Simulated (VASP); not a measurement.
# ZrOF2: single point with PBE

Crystal: ZrOF2.

```
Zr O F
1.0
     3.98596    0.00000    0.00000
     0.00000    3.98596    0.00000
     0.00000    0.00000    3.80147
Zr O F
1 1 2
Direct
  0.50000 0.50000 0.50000
  0.00000 0.00000 0.00000
  0.50000 0.00000 0.50000
  0.00000 0.50000 0.50000
```

The cell was generated, and may not be a known phase.

```yaml
Program: VASP 6.6.1
Task: single point
Functional: PBE
Potentials_or_basis: VASP PAW PBE potentials, release 64 (Zr_sv, O, F)
Cutoff: 600 eV
k_mesh: 4 × 4 × 4
Occupations: gaussian, width 0.1 eV
Spin: collinear spin
Starting_moments: "[1.0, 0.0, 0.0, 0.0] μB"
```

```yaml
Pressure: 1.5 GPa
Net_moment: -0.52 μB per cell
Site_moments: Zr +0.10; O -0.56; F -0.01 μB
Valence_electrons_inside_the_program's_atomic_spheres: Zr 9.49; O 4.74; F 6.15
```

Stress tensor (GPa, compression positive):
```
 3.55  0.00  0.00
 0.00  3.55  0.00
 0.00  0.00 -2.58
```

Levels at points of the mesh, in eV from the Fermi level:
Spin up:
```
           k point  band 12  band 13  band 14  band 15  band 16  band 17  band 18  band 19  band 20  band 21
(0.00, 0.00, 0.00)    -6.71    -6.60    -1.74    -0.33    -0.33     0.28     0.33     0.65     0.65     3.40
(0.50, 0.00, 0.00)    -6.79    -6.74    -2.50    -0.30     0.10     0.35     0.72     1.95     2.21     4.65
(0.50, 0.50, 0.00)    -7.27    -5.98    -1.26    -1.07    -1.07     0.00     2.12     2.12     2.95     7.85
(0.00, 0.00, 0.50)    -6.66    -6.66    -1.21    -1.21    -0.70     0.42     0.87     0.87     1.87     3.28
(0.50, 0.00, 0.50)    -7.09    -6.98    -0.80    -0.44    -0.18    -0.03     1.44     1.85     2.04     4.54
(0.50, 0.50, 0.50)    -7.69    -5.97    -0.63    -0.63     0.12     1.90     1.90     2.54     3.04     3.53
```
Spin down:
```
           k point  band 13  band 14  band 15  band 16  band 17  band 18  band 19  band 20
(0.00, 0.00, 0.00)    -6.60    -1.54    -1.21    -1.04    -1.04     0.40     0.82     0.82
(0.50, 0.00, 0.00)    -6.75    -2.64    -1.35    -1.00     0.04     0.88     1.96     2.30
(0.50, 0.50, 0.00)    -6.00    -1.69    -1.69    -1.49    -1.03     2.27     2.27     3.00
(0.00, 0.00, 0.50)    -6.67    -2.01    -1.63    -1.63     0.48     0.72     0.72     1.98
(0.50, 0.00, 0.50)    -7.03    -1.55    -1.37    -1.17     0.15     1.59     1.91     2.17
(0.50, 0.50, 0.50)    -5.99    -1.30    -1.23    -1.23     1.95     1.95     2.68     3.08
```

Run time: 5.3 min on 1 thread of Intel Xeon 8481C, with other jobs on the host, peak memory 0.23 GiB.

Caveat: the k points lie up to 0.41 Å⁻¹ apart; a moment this small can come from the mesh or the smearing.
